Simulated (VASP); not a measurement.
# Se in VASP: further runs

The runs below take Se through single point, with PBE.

All numbers are computed with VASP 6.6.1; they aren't measurements. Logs are shortened: lines on timing, memory, paths and dates and some standing lists are left out, and cuts for length are marked.

### Step 1. The cell of the first run

The cell holds a sheet with vacuum, 6 atoms: a = 6.080 Å, b = 3.040 Å, c = 34.286 Å, α = 90.00°, β = 90.00°, γ = 120.00°.

### Step 2. Single point, PBE

INCAR

```
SYSTEM = Se
  ALGO = Normal
  DIPOL = 0.5 0.5 0.248
  EDIFF = 1E-6
  ENCUT = 400
  GGA = PE
  GGA_COMPAT = .False.
  IDIPOL = 3
  ISIF = 2
  ISMEAR = 0
  LASPH = .True.
  LCHARG = .False.
  LDIPOL = .True.
  LREAL = .False.
  LWAVE = .False.
  NBANDS = 27
  NELM = 120
  NELMDL = -8
  PREC = Accurate
  SIGMA = 0.2
```

KPOINTS

```
k-points
0
Gamma
  8 8 1
  0 0 0
```

POSCAR

```
Se
1.0
    6.0795107147      0.0000003859      0.0000000000
   -1.5198778458      2.6325052643      0.0000000000
    0.0000000000      0.0000000000     34.2856965367
Se
6
Direct
    0.0000000000      0.0000000000      0.1721000909
    0.5000000000      0.0000000000      0.1721000909
    0.5000000000      0.0000000000      0.3237334991
    0.0000000000      0.0000000000      0.3237334991
    0.0000000000      0.0000000000      0.2479167950
    0.5000000000      0.0000000000      0.2479167950
```

Potentials or basis: VASP PAW PBE potentials, release 64 (Se).

The run is started by

```
> cat potpaw_PBE.64/Se/POTCAR > POTCAR
> mpirun -np 1 vasp_std > vasp.out
```

OUTCAR:

```text
SYSTEM = Se
   EDIFF = 1E-6
   ENCUT = 400
   GGA = PE
   ISIF = 2
   ISMEAR = 0
   LASPH = .True.
   LREAL = .False.
   NELM = 120
   NELMDL = -8
   PREC = Accurate

 ion  position               nearest neighbor table
   1  0.000  0.000  0.172-   5 2.60
   2  0.500  0.000  0.172-   6 2.60
   3  0.500  0.000  0.324-   6 2.60
   4  0.000  0.000  0.324-   5 2.60
   5  0.000  0.000  0.248-   1 2.60   4 2.60
   6  0.500  0.000  0.248-   2 2.60   3 2.60

  Warning from LATTYP: Monoclinic adjustment (A1->A3, A2->A1, A3->A2)!
  LATTYP: Found a simple orthorhombic cell.
 ALAT       =     3.0397553574
 B/A-ratio  =     1.7320508075
 C/A-ratio  =    11.2790973305

  Lattice vectors:

 A1 = (   1.5198778458,  -2.6325052643,   0.0000000000)
 A2 = (   4.5596328689,   2.6325056502,   0.0000000000)
 A3 = (   0.0000000000,   0.0000000000,  34.2856965367)

Analysis of symmetry for initial positions (statically):
=====================================================================
 Subroutine PRICEL returns following result:

  LATTYP: Found a hexagonal cell.
 ALAT       =     3.0397553574
 C/A-ratio  =    11.2790973306

  Lattice vectors:

 A1 = (   3.0397553573,   0.0000001929,   0.0000000000)
 A2 = (  -1.5198778458,   2.6325052643,   0.0000000000)
 A3 = (   0.0000000000,   0.0000000000,  34.2856965367)

   2 primitive cells build up your supercell.

 Routine SETGRP: Setting up the symmetry group for a
 simple orthorhombic supercell.

 Subroutine GETGRP returns: Found  8 space group operations
 (whereof  4 operations were pure point group operations)
 out of a pool of  8 trial point group operations.

The static configuration has the point symmetry C_2v.
 The point group associated with its full space group is D_2h.

Analysis of symmetry for dynamics (positions and initial velocities):
=====================================================================
 Subroutine PRICEL returns following result:

  LATTYP: Found a hexagonal cell.
 ALAT       =     3.0397553574
 C/A-ratio  =    11.2790973306

  Lattice vectors:

 A1 = (   3.0397553573,   0.0000001929,   0.0000000000)
 A2 = (  -1.5198778458,   2.6325052643,   0.0000000000)
 A3 = (   0.0000000000,   0.0000000000,  34.2856965367)

   2 primitive cells build up your supercell.

 Routine SETGRP: Setting up the symmetry group for a
 simple orthorhombic supercell.

 Subroutine GETGRP returns: Found  8 space group operations
 (whereof  4 operations were pure point group operations)
 out of a pool of  8 trial point group operations.

The dynamic configuration has the point symmetry C_2v.
 The point group associated with its full space group is D_2h.

 Subroutine INISYM returns: Found  8 space group operations
 (whereof  4 operations are pure point group operations),
 and found     2 'primitive' translations

----------------------------------------------------------------------------------------

                                     Primitive cell

  volume of cell :     274.3601

  direct lattice vectors                    reciprocal lattice vectors
     3.039755357  0.000000193  0.000000000     0.328973830  0.189933157  0.000000000
    -1.519877846  2.632505264  0.000000000    -0.000000024  0.379866273  0.000000000
     0.000000000  0.000000000 34.285696537     0.000000000  0.000000000  0.029166682

  length of vectors
     3.039755357  3.039755357 34.285696537     0.379866273  0.379866273  0.029166682

  position of ions in fractional coordinates (direct lattice)
     0.000000000  0.000000000  0.172100091
     0.000000000  0.000000000  0.323733499
     0.000000000  0.000000000  0.247916795

  ion indices of the primitive-cell ions
   primitive index   ion index
                 1           1
                 2           4
                 3           5

----------------------------------------------------------------------------------------

 KPOINTS: k-points

Automatic generation of k-mesh.
 Grid dimensions read from file:
 generate k-points for:    8    8    1

 Generating k-lattice:

  Cartesian coordinates                     Fractional coordinates (reciprocal lattice)
     0.020560864  0.011870822  0.000000000     0.125000000  0.000000000  0.000000000
    -0.000000003  0.047483284  0.000000000     0.000000000  0.125000000  0.000000000
     0.000000000  0.000000000  0.029166682     0.000000000  0.000000000  1.000000000

  Length of vectors
     0.023741642  0.047483284  0.029166682

  Shift w.r.t. Gamma in fractional coordinates (k-lattice)
     0.000000000  0.000000000  0.000000000

 Subroutine IBZKPT returns following result:
 ===========================================

 Found     25 irreducible k-points:

 Following reciprocal coordinates:
            Coordinates               Weight
  0.000000  0.000000  0.000000      1.000000
  0.125000  0.000000  0.000000      2.000000
  0.250000  0.000000  0.000000      2.000000
  0.375000 -0.000000  0.000000      2.000000
  0.500000  0.000000  0.000000      1.000000
  0.000000  0.125000  0.000000      4.000000
[... 16 lines left out ...]
  0.250000  0.500000  0.000000      2.000000
  0.375000  0.500000  0.000000      2.000000
   k-points           NKPTS =     25   k-points in BZ     NKDIM =     25   number of bands    NBANDS=     27
   number of dos      NEDOS =    301   number of ions     NIONS =      6
   total plane-waves  NPLWV = 179200
   dimension x,y,z NGX =    40 NGY =   20 NGZ =  224
   dimension x,y,z NGXF=    80 NGYF=   40 NGZF=  448
   ions per type =               6
   NGX,Y,Z   is equivalent  to a cutoff of  10.94, 10.94, 10.86 a.u.
   NGXF,Y,Z  is equivalent  to a cutoff of  21.88, 21.88, 21.72 a.u.
 SYSTEM =  Se
   PREC   = accura    normal or accurate (medium, high low for compatibility)
   ISTART =      0    job   : 0-new  1-cont  2-samecut
   ICHARG =      2    charge: 1-file 2-atom 10-const
   ISPIN  =      1    spin polarized calculation?
   LNONCOLLINEAR =      F non collinear calculations
   LSORBIT =      F    spin-orbit coupling
   LASPH  =      T    aspherical Exc in radial PAW
   ENCUT  =  400.0 eV  29.40 Ry    5.42 a.u.   9.91  4.96 55.91*2*pi/ulx,y,z
   NELM   =    120;   NELMIN=  2; NELMDL= -8     # of ELM steps
   EDIFF  = 0.1E-05   stopping-criterion for ELM
   LREAL  =      F    real-space projection
   EDIFFG = 0.1E-04   stopping-criterion for IOM
   NSW    =      0    number of steps for IOM
   IBRION =     -1    ionic relax: 0-MD 1-quasi-New 2-CG
   NFREE  =      0    steps in history (QN), initial steepest desc. (CG)
   ISIF   =      2    stress and relaxation
   ISYM   =      2    0-nonsym 1-usesym 2-fastsym
   POTIM  = 0.5000    time-step for ionic-motion
   TEBEG  =    0.0;   TEEND  =   0.0 temperature during run
   PSTRESS=    0.0 pullay stress
   NELECT =      36.0000    total number of electrons
   NUPDOWN=      -1.0000    fix difference up-down
   EMIN   =  10.00;   EMAX   =-10.00  energy-range for DOS
   EFERMI =   0.00;   METHOD = LEGACY
   ISMEAR =     0;   SIGMA  =   0.20  broadening in eV -4-tet -1-fermi 0-gaus
   EFERMI_NEDOS =   21; number of points for ismear=-14 and -15
   IALGO  =     38    algorithm
   IMIX   =      4    mixing-type and parameters
     AMIX     =   0.40;   BMIX     =  1.00
     AMIX_MAG =   1.60;   BMIX_MAG =  1.00
  volume/ion in A,a.u.               =      91.45       617.16
  Fermi-wavevector in a.u.,A,eV,Ry     =   0.660276  1.247740  5.931652  0.435964
  Thomas-Fermi vector in A             =   1.732673
   LORBIT       =      0    0 simple, 1 ext, 2 COOP (PROOUT), +10 PAW based schemes
   GGA     = PE    functional components
   LHFCALC =     F    Hartree Fock is set to
   AEXX    =    0.0000 exact exchange contribution
   IVDW    =     0    specifies the selected vdW correction
   LEPSILON=     F    determine dielectric tensor
   LRPA    =     F    only Hartree local field effects (RPA)
 non-spin polarized calculation
 Gauss-broadening in eV      SIGMA  =   0.20
  energy-cutoff  :      400.00
  volume of cell :      548.72
 maximum number of plane-waves:     10074
   NGX = 19   NGY =  9   NGZ =111

 dipolmoment           0.000000      0.000000     -0.000001 electrons x Angstroem

 number of electron      35.9999994 magnetization

 dipolmoment           0.000000      0.000000      0.000000 electrons x Angstroem

 Free energy of the ion-electron system (eV)
  ---------------------------------------------------
  ext. energy  EPLUGINS =         0.00000000
  ---------------------------------------------------
  free energy    TOTEN  =       -18.51007394 eV

  energy without entropy =      -18.43482180  energy(sigma->0) =      -18.47244787

 E-fermi :  -2.6692     XC(G=0):  -2.7843

 val. band max:       -2.7592189373   @ k =   0.2500   0.0000   0.0000
 cond. band min:      -2.6283149320   @ k =   0.1250   0.2500   0.0000
 fundamental gap:      0.1309040053
 Fermi energy:        -2.6691517737

 k-point     1 :       0.0000    0.0000    0.0000
  band No.  band energies     occupation
      1     -18.5524      2.00000
      2     -17.3185      2.00000
      3     -16.1644      2.00000
      4     -16.1362      2.00000
      5     -14.8527      2.00000
      6     -13.6811      2.00000
[... 19 lines left out ...]
     26       1.8080      0.00000
     27       2.1080      0.00000

 k-point     2 :       0.1250    0.0000    0.0000
  band No.  band energies     occupation
      1     -18.4887      2.00000
      2     -17.2541      2.00000
      3     -16.2827      2.00000
      4     -16.1000      2.00000
      5     -15.0048      2.00000
      6     -13.8359      2.00000
[... 652 lines left out ...]
 k-point    24 :       0.3750    0.5000    0.0000
  band No.  band energies     occupation
      1     -16.1972      2.00000
      2     -16.1972      2.00000
      3     -14.9188      2.00000
      4     -14.9188      2.00000
      5     -13.7499      2.00000
      6     -13.7499      2.00000
[... 19 lines left out ...]
     26       2.6659      0.00000
     27       4.7510      0.00000

 [... further k-points ...]

------------------------ aborting loop because EDIFF is reached ----------------------------------------

 vacuum level on the upper side and lower side of the slab       (xc-potential included)        -0.008        -0.008

  FORCE on cell =-STRESS in cart. coord.  units (eV):
  Direction    XX          YY          ZZ          XY          YZ          ZX
  --------------------------------------------------------------------------------------
  -------------------------------------------------------------------------------------
  Total        0.2570183      0.2667080     -0.5746473     -0.0083916      0.0000000      0.0000000
  in kB        0.7504533      0.7787460     -1.6778807     -0.0245021      0.0000000      0.0000000
  external PRESSURE =      -0.0495604 kB  Pullay stress =       0.0000000 kB

 VOLUME and BASIS-vectors are now :
 -----------------------------------------------------------------------------
  energy-cutoff  :      400.00
  volume of cell :      548.72
      direct lattice vectors                 reciprocal lattice vectors
     6.079510715  0.000000386  0.000000000     0.164486915  0.094966579  0.000000000
    -1.519877846  2.632505264  0.000000000    -0.000000024  0.379866273  0.000000000
     0.000000000  0.000000000 34.285696537     0.000000000  0.000000000  0.029166682

 POSITION                                       TOTAL-FORCE (eV/Angst)
 -----------------------------------------------------------------------------------
      0.00000      0.00000      5.90057        -0.000000      0.000000      0.052275
      3.03976      0.00000      5.90057         0.000000      0.000000      0.052275
      3.03976      0.00000     11.09943        -0.000000     -0.000000     -0.052275
      0.00000      0.00000     11.09943         0.000000     -0.000000     -0.052275
      0.00000      0.00000      8.50000         0.000000      0.000000     -0.000000
      3.03976      0.00000      8.50000         0.000000      0.000000     -0.000000
 -----------------------------------------------------------------------------------
    total drift:                               -0.000000     -0.000000     -0.000008

  FREE ENERGIE OF THE ION-ELECTRON SYSTEM (eV)
  ---------------------------------------------------
  free  energy   TOTEN  =       -18.5100739395 eV

  energy  without entropy=      -18.4348217970  energy(sigma->0) =      -18.47244787

 vacuum level on the upper side and lower side of the slab         2.306         2.306
```

Wall time 7.7 min (1 thread of Intel Xeon (Emerald Rapids), shared host); peak memory 0.53 GiB.

Results:

| Property | Result |
| --- | --- |
| Free energy | -18.5101 eV |
| Largest force | 0.052 eV/Å |
| Band gap on the k mesh | zero (bands 18 and 19 overlap by 3.07 eV) |

Forces in eV/Å, atoms in the order of the input:
```
Se   0.000  0.000  0.052
Se   0.000  0.000  0.052
Se   0.000  0.000 -0.052
Se   0.000  0.000 -0.052
Se   0.000  0.000  0.000
Se   0.000  0.000  0.000
```

### Step 3. Single point, PBE

INCAR

```
SYSTEM = Se
PREC = Accurate
ENCUT = 400
EDIFF = 1E-6
ISMEAR = 0
SIGMA = 0.1
LREAL = .FALSE.
LASPH = .TRUE.
NELM = 120
ALGO = Normal
ISIF = 2
LWAVE = .FALSE.
LCHARG = .FALSE.
LDIPOL = .TRUE.
IDIPOL = 3
DIPOL = 0.5 0.5 0.263
GGA = PE
NBANDS = 16
GGA_COMPAT = .FALSE.
NELMDL = -8
```

KPOINTS

```
Automatic mesh
0
G
  18 18 1
  0 0 0
```

POSCAR

```
Se
1.0
    3.0120891523      0.0000001912      0.0000000000
   -1.5060447417      2.6085456287      0.0000000000
    0.0000000000      0.0000000000     32.3357531101
Se
3
Direct
    1.0000000000      0.0000000000      0.1817980192
    0.0000000000      1.0000000000      0.3439358315
    1.0000000000      0.0000000000      0.2628669254
```

Potentials or basis: VASP PAW PBE potentials, release 64 (Se).

The run is started by

```
> cat potpaw_PBE.64/Se/POTCAR > POTCAR
> mpirun -np 1 vasp_std > vasp.out
```

Wall time 2.5 min (1 thread of Intel Xeon 8481C, shared host); peak memory 0.3 GiB.

The run converged. Its results:

| Property | Result |
| --- | --- |
| Free energy | -9.2532 eV |
| Largest force | 0.128 eV/Å |
| Band gap on the k mesh | zero (bands 9 and 10 overlap by 5.86 eV) |

Forces on the atoms (eV/Å):
```
Se   0.000  0.000  0.128
Se   0.000  0.000 -0.128
Se   0.000  0.000  0.000
```

Levels at points of the mesh, in eV from the Fermi level:
| k point | band 6 | band 7 | band 8 | band 9 | band 10 | band 11 | band 12 | band 13 |
| --- | --- | --- | --- | --- | --- | --- | --- | --- |
| (0.00, 0.00, 0.00) | 0.46 | 2.02 | 2.02 | 2.92 | 2.92 | 3.54 | 3.54 | 4.43 |
| (0.50, 0.00, 0.00) | -4.54 | -3.85 | -0.68 | -0.19 | 0.74 | 1.45 | 2.81 | 4.33 |

The gap in the log of VASP goes by the Fermi energy; the results here count the filled bands.